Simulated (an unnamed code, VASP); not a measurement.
**In2GaAs3 in VASP and in the unnamed code**

```
CELL_PARAMETERS angstrom
2.85035 1.64565 5.51627
-2.85035 1.64565 5.51627
0.00000 -3.29130 5.51627
ATOMIC_POSITIONS crystal
In 0.81469 0.81469 0.81469
In 0.18531 0.18531 0.18531
Ga 0.00000 0.00000 0.00000
As 0.50000 0.50000 0.00000
As 0.00000 0.50000 0.50000
As 0.50000 0.00000 0.50000
```

Alike in both runs: functional PBE; k mesh 6 × 6 × 6; occupations gaussian, width 0.1 eV; no spin polarisation.

The unnamed code relaxed the structure, and its values are those at the end. VASP's run is a single point on that final structure, the one shown.

|  | VASP | unnamed code |
| --- | --- | --- |
| version | VASP 6.6.1 | unnamed code |
| potentials or method | VASP PAW PBE potentials, release 64 (In_d, Ga_d, As) | scalar-relativistic, plane waves, PAW |
| plane-wave cutoff (eV) | 500 | 420 |
| valence electrons in the cell | 54 | 84 |

```csv
,VASP,unnamed code,unnamed code less VASP
gap on the k mesh at the Fermi level (eV),none,none,-
pressure (GPa),0.1,0.0,-0.03
```

A gap of «none» marks a metal or a gap that the smearing closes. The functional is the same, so the differences come from potentials, cutoffs and numerics. VASP's potentials hold 54 valence electrons a cell and the unnamed code's 84, so a difference there can come from the potentials and not from the codes.

Run times:

|  | VASP | unnamed code |
| --- | --- | --- |
| wall time | not given | 28 s |
| run on | 1 core | 1 thread |
| processor | Intel Xeon 8259CL | Intel Xeon 6975P-C (Granite Rapids) |
| launch command | `mpirun -np 1 vasp_std > vasp.out` | `dft run input.yaml --threads 1 --pin off --max-ram 2560MiB --backend cpu --events-out ev --progress --plain --runs-dir out` |

Each run was timed once on a shared host, so it is rough. The unnamed code's time covers its whole relaxation, of 4 steps. The unnamed code was a development build.
